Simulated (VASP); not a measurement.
Here is a VASP 6.6.1 calculation.

INCAR

```
SYSTEM = MgI2
ALGO = Normal
EDIFF = 1E-8
ENCUT = 520
GGA = PS
GGA_COMPAT = .FALSE.
ISIF = 2
ISMEAR = -1
LASPH = .TRUE.
LCHARG = .FALSE.
LEFG = .TRUE.
LREAL = .FALSE.
LWAVE = .FALSE.
NBANDS = 15
NELM = 120
PREC = Accurate
SIGMA = 0.03
```

Contents of KPOINTS:

```
k-points
0
G
  7 7 4
  0 0 0
```

File POSCAR:

```
MgI2
1.0
    4.1121631202      0.0000000000      0.0000000000
   -2.0560815601      3.5612377266      0.0000000000
    0.0000000000      0.0000000000      6.8620000000
Mg I
1 2
Direct
    0.0000000000      0.0000000000      0.0000000000
    0.3333333333      0.6666666667      0.7576300000
    0.6666666667      0.3333333333      0.2423700000
```

Potentials or basis: VASP PAW PBE potentials, release 64 (Mg, I).

Command:

```console
$ cat potpaw_PBE.64/Mg/POTCAR potpaw_PBE.64/I/POTCAR > POTCAR
$ mpirun -np 1 vasp_std > vasp.out
```

Task: What does it give for the largest force?

Result: 0.035 eV/Å.

Task: Predict the pressure.

Result: 0.4 GPa.

Task: What does it give for the band gap on the k mesh?

Result: 3.53 eV (least direct gap 3.71 eV).

Stress tensor (GPa, compression positive):
```
0.40 0.00 0.00
0.00 0.40 0.00
0.00 0.00 0.48
```

Caveat: the cell differs from its parent crystal (equal xx and yy strain of -1 %); without QUAD_EFG the Cq values of the log hold for a quadrupole moment of 1 mb, not for the nuclei; the PAW data sets were made with another functional, which shifts forces and pressure a little; spin-orbit coupling is left out, which moves the levels of the heavy elements; this functional lacks dispersion, which binds layers or chains, so the pressure and a relaxed spacing across them are unreliable. A k mesh can miss the band edges.

The VASP run behind this (3 atoms in its input) took 59 s of wall time on one MPI rank of Intel Xeon Platinum 8488C (Sapphire Rapids). The host was shared with other jobs, which can slow a run.
